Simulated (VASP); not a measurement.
Here is a VASP 6.6.1 calculation.

Contents of INCAR:

```
PREC     = Accurate       # precision mode
ENCUT    = 520            # plane-wave cutoff, eV
EDIFF    = 1E-7           # SCF threshold, eV
ISMEAR   = 0              # smearing method
SIGMA    = 0.05           # smearing width, eV
LREAL    = Auto         
LASPH    = True           # aspherical terms in the spheres
NELM     = 150            # most SCF steps
ALGO     = Normal         # electronic algorithm
ISIF     = 2              # what is computed and relaxed
LWAVE    = False          # write WAVECAR
LCHARG   = True           # write CHGCAR
ISPIN    = 2              # spin polarisation
MAGMOM   = 0 0 0 0 0 0 0 0 0 0 0 0 0 0 0 0 0 0 0 0 0 0 0 0 0 0 0 0 0 0 0 0 0 0 0 0 0.13 0 0 0 0 0 0 0 0 0 0 0 0 0 0 0 0 0 0 0 0 0 0 0 0 0 0 # initial moments
LORBIT   = 11             # projections on sites
GGA      = PE             # functional
LELF     = True           # ELF
LVHAR    = True         
NBANDS   = 167            # bands
NELECT   = 251.0
```

File KPOINTS:

```
Automatic mesh
0
Gamma
  1 1 1
```

POSCAR

```
Si
1.0
   10.8600000000      0.0000000000      0.0000000000
    0.0000000000     10.8600000000      0.0000000000
    0.0000000000      0.0000000000     10.8600000000
Si
63
Direct
    0.5000033149     -0.0000018416     -0.0000033149
    0.6258427256      0.1257692449      0.1258465009
    0.7501215470      0.2498784530      0.0000450276
    0.8742307551      0.3741572744      0.1258465009
    0.7519847145     -0.0011231123      0.2519834254
    0.8774810313      0.1225189687      0.3774891344
   -0.0000001842      0.0000001842      0.0000006446
    0.1247946593      0.1247935543      0.1247825046
    0.2498775322      0.2498790055     -0.0000428177
    0.3750994475      0.3751017495      0.1249005525
    0.4999999079      0.5000000921      0.0000000921
    0.6248982505      0.6249005525      0.1249005525
    0.7501209945      0.7501224678     -0.0000428177
    0.8752064457      0.8752053407      0.1247825046
    0.2480238490      0.0011205341      0.2519761510
    0.3752174954      0.1247935543      0.3752053407
    0.5000428177      0.2498790055      0.2501224678
    0.6258444751      0.3741555249      0.3742328729
    0.7501209945      0.4999571823      0.2501224678
    0.8752064457      0.6247825046      0.3752053407
    0.4999993554      0.0000001842      0.5000001842
    0.6247793738      0.1247952118      0.6247952118
    0.7519819521      0.2480180479      0.5011238490
    0.8752047882      0.3752206262      0.6247952118
    0.7519819521      0.0011238490      0.7480180479
    0.8752047882      0.1247952118      0.8752206262
    0.0000018416      0.4999966851     -0.0000033149
    0.1257654696      0.6258412523      0.1258412523
    0.2498793738      0.7501206262      0.0000441068
    0.3741587477      0.8742345304      0.1258412523
    0.0011231123      0.2480152855      0.2519834254
    0.1247941989      0.3752194291      0.3752058011
    0.2498793738      0.5000441068      0.2501206262
    0.3741587477      0.6258412523      0.3742345304
    0.4999558932      0.7501206262      0.2501206262
    0.6247805709      0.8752058011      0.3752058011
    0.1225247698     -0.1225247698      0.3774752302
    0.1225108656      0.1225189687      0.6225189687
    0.2480165746      0.2480152855      0.4988768877
    0.3741534991      0.3741572744      0.6257692449
    0.5000033149      0.4999966851      0.4999981584
    0.6258427256      0.6258465009      0.6257692449
    0.7519847145      0.7519834254      0.4988768877
    0.8774810313      0.8774891344      0.6225189687
    0.2480165746     -0.0011231123      0.7480152855
    0.3741534991      0.1257692449      0.8741572744
    0.4999549724      0.2498784530      0.7498784530
    0.6248983425      0.3751016575      0.8751016575
    0.7501215470      0.5000450276      0.7498784530
    0.8742307551      0.6258465009      0.8741572744
   -0.0011205341      0.7519761510      0.2519761510
   -0.0000001842      0.5000006446      0.5000001842
    0.1247946593      0.6247825046      0.6247935543
    0.2480238490      0.7519761510      0.5011205341
    0.3752174954      0.8752053407      0.6247935543
   -0.0011238490      0.2480180479      0.7480180479
    0.1257671271      0.3741555249      0.8741555249
    0.2498775322      0.4999571823      0.7498790055
    0.3750994475      0.6249005525      0.8751017495
    0.5000428177      0.7501224678      0.7498790055
    0.6258444751      0.8742328729      0.8741555249
    0.0011231123      0.7519834254      0.7480152855
    0.1247941989      0.8752058011      0.8752194291
```

Potentials or basis: VASP PAW PBE potentials, release 64 (Si).

Command:

```console
$ cat potpaw_PBE.64/Si/POTCAR > POTCAR
$ mpirun -np 1 vasp_gam > vasp.out
```

Predict the site moments.

Si +0.01, +0.00, +0.06, -0.00 (each value once) μB.

Estimate the net moment.

1.00 μB per cell.

Estimate the largest force.

0.019 eV/Å.

Forces in eV/Å, atoms in the order of the input:
```
Si   0.000  0.000  0.000
Si  -0.002  0.000 -0.002
Si   0.005 -0.005  0.005
Si   0.000  0.002 -0.002
Si  -0.006  0.000 -0.006
Si   0.011 -0.011  0.011
Si   0.000  0.000  0.000
Si   0.002  0.002  0.006
Si  -0.005 -0.005 -0.005
Si  -0.003 -0.003  0.003
Si   0.000  0.000  0.000
Si   0.003  0.003  0.003
Si   0.005  0.005 -0.005
Si  -0.002 -0.002  0.006
Si   0.006 -0.001 -0.006
Si  -0.006  0.002 -0.002
Si   0.005 -0.005  0.005
Si  -0.002  0.002  0.000
Si   0.005 -0.005  0.005
Si  -0.002  0.006 -0.002
Si   0.000  0.000  0.000
Si   0.005  0.002  0.002
Si  -0.006  0.006  0.000
Si  -0.002 -0.005  0.002
Si  -0.006  0.000  0.006
Si  -0.002  0.002 -0.005
Si   0.000  0.000  0.000
Si   0.000 -0.002 -0.002
Si  -0.005  0.005  0.005
Si   0.002  0.000 -0.002
Si   0.000  0.006 -0.006
Si   0.002 -0.006 -0.002
Si  -0.005  0.005  0.005
Si   0.002 -0.002  0.000
Si  -0.005  0.005  0.005
Si   0.006 -0.002 -0.002
Si  -0.011  0.011  0.011
Si  -0.011 -0.011 -0.011
Si   0.006  0.006  0.000
Si   0.002  0.002  0.000
Si   0.000  0.000  0.000
Si  -0.002 -0.002  0.000
Si  -0.006 -0.006  0.000
Si   0.011  0.011 -0.011
Si   0.006  0.000  0.006
Si   0.002  0.000  0.002
Si  -0.005 -0.005 -0.005
Si   0.003 -0.003 -0.003
Si   0.005  0.005 -0.005
Si   0.000 -0.002  0.002
Si   0.001 -0.006 -0.006
Si   0.000  0.000  0.000
Si   0.002  0.006  0.002
Si   0.006 -0.006 -0.001
Si  -0.006 -0.002  0.002
Si   0.000  0.006  0.006
Si   0.000  0.002  0.002
Si  -0.005 -0.005 -0.005
Si  -0.003  0.003 -0.003
Si   0.005  0.005 -0.005
Si  -0.002  0.000  0.002
Si   0.000 -0.006  0.006
Si   0.002 -0.002 -0.006
```

Caveat: the k points lie up to 0.58 Å⁻¹ apart; the cell carries a net charge on a neutralising background, which shifts energy and pressure.

Cost: the PBE single point behind this (63 atoms in its input) needed 19 min of wall time on one MPI rank of Intel Xeon (Emerald Rapids). The host was shared with other jobs.
